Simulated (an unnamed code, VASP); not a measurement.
ZnS: VASP beside the unnamed code

File POSCAR:

```
ZnS
1.0
    3.8110000000      0.0000000000      0.0000000000
   -1.9055000000      3.3004228138      0.0000000000
    0.0000000000      0.0000000000      6.2340000000
Zn S
2 2
Direct
    0.6666666667      0.3333333333      0.5000000000
    0.3333333333      0.6666666667      0.0000000000
    0.6666666667      0.3333333333      0.8850000000
    0.3333333333      0.6666666667      0.3850000000
```

Contents of INCAR.step1:

```
SYSTEM = ZnS
PREC     = Accurate       ! precision mode
ENCUT    = 520            ! plane-wave cutoff, eV
EDIFF    = 1E-5           ! SCF threshold, eV
ISMEAR   = 0              ! smearing method
SIGMA    = 0.01           ! smearing width, eV
LREAL    = .False.        ! projectors in reciprocal space
LASPH    = .True.         ! aspherical terms in the spheres
NELM     = 60             ! most SCF steps
ALGO     = Normal         ! electronic algorithm
ISIF     = 2              ! what is computed and relaxed
LWAVE    = .True.         ! write WAVECAR
LCHARG   = .False.        ! write CHGCAR
NBANDS   = 26             ! bands
GGA      = PE             ! functional
KPAR     = 4
```

File INCAR.step2:

```
SYSTEM = ZnS
PREC     = Accurate       ! precision mode
ENCUT    = 520            ! plane-wave cutoff, eV
EDIFF    = 1E-7           ! SCF threshold, eV
ISMEAR   = 0              ! smearing method
SIGMA    = 0.01           ! smearing width, eV
LREAL    = .False.        ! projectors in reciprocal space
LASPH    = .True.         ! aspherical terms in the spheres
NELM     = 60             ! most SCF steps
ALGO     = Normal         ! electronic algorithm
ISIF     = 2              ! what is computed and relaxed
LWAVE    = .False.        ! write WAVECAR
LCHARG   = .False.        ! write CHGCAR
GGA      = PE             ! functional
LHFCALC  = .True.         ! exact exchange
HFSCREEN = 0.2079         ! screening, 1/A
PRECFOCK = Normal       
NBANDS   = 26             ! bands
ISTART   = 1            
KPAR     = 4
```

File KPOINTS:

```
regular mesh
0
Gamma
  6 6 4
  0 0 0
```

Contents of input:

```
crystal:
  lattice:
    - [3.811, 0.0, 0.0]
    - [-1.9055, 3.3004228138, 0.0]
    - [0.0, 0.0, 6.234]
  atoms:
    - { symbol: Zn, position: [0.6666666667, 0.3333333333, 0.5] }
    - { symbol: Zn, position: [0.3333333333, 0.6666666667, 0.0] }
    - { symbol: S, position: [0.6666666667, 0.3333333333, 0.885] }
    - { symbol: S, position: [0.3333333333, 0.6666666667, 0.385] }
kpoints:
  mp_grid: { grid: [6, 6, 4] }
  band_path:
    path:
      - [0.0, 0.0, 0.0]
      - [0.5, 0.0, 0.0]
      - [0.3333333333, 0.3333333333, 0.0]
      - [0.0, 0.0, 0.5]
      - [0.5, 0.0, 0.5]
      - [0.3333333333, 0.3333333333, 0.5]
    npoints: 1
hamiltonian:
  xc: hse06
scf:
  occupations: { method: fixed }
  n_extra_bands: 5
output:
  forces: true
  stress: true
  eigenvalues: true
  write_density: true
  write_potential: true
  elf: true
  volumetric_format: npy
```

Alike in both runs: functional HSE06; k mesh 6 × 6 × 4; no spin polarisation.

|  | VASP | unnamed code |
| --- | --- | --- |
| version | VASP 6.6.1 | unnamed code |
| potentials or method | VASP PAW PBE potentials, release 64 (Zn, S) | unnamed-code PAW |
| plane-wave cutoff (eV) | 520 | 420 |
| occupations | gaussian, width 0.01 eV | fixed |
| valence electrons in the cell | 36 | 36 |
| task | single point | band structure |

|  | VASP | unnamed code | unnamed code less VASP |
| --- | --- | --- | --- |
| gap on the k mesh at the Fermi level (eV) | 3.46 | 3.46 | +0.010 |
| least direct gap on the mesh (eV) | 3.46 | 3.46 | +0.010 |
| pressure (GPa) | 1.7 | 1.7 | -0.03 |
| traceless stress, the component that is largest in VASP (GPa) | -1.50 | -1.50 | -0.004 |
| rms of the force components (eV/Å) | 0.189 | 0.189 | -0.0006 |

Atom by atom the forces differ by 0.001 eV/Å (rms over components).

Cost of the runs:

- unnamed code: 30 s of wall time on 1 NVIDIA H100 GPU, with 2 threads of an AMD EPYC 7R13 (Zen 3).

Each run was timed once on a shared host, so it is rough. A run may also have computed things that aren't shown. The unnamed code was a development build.
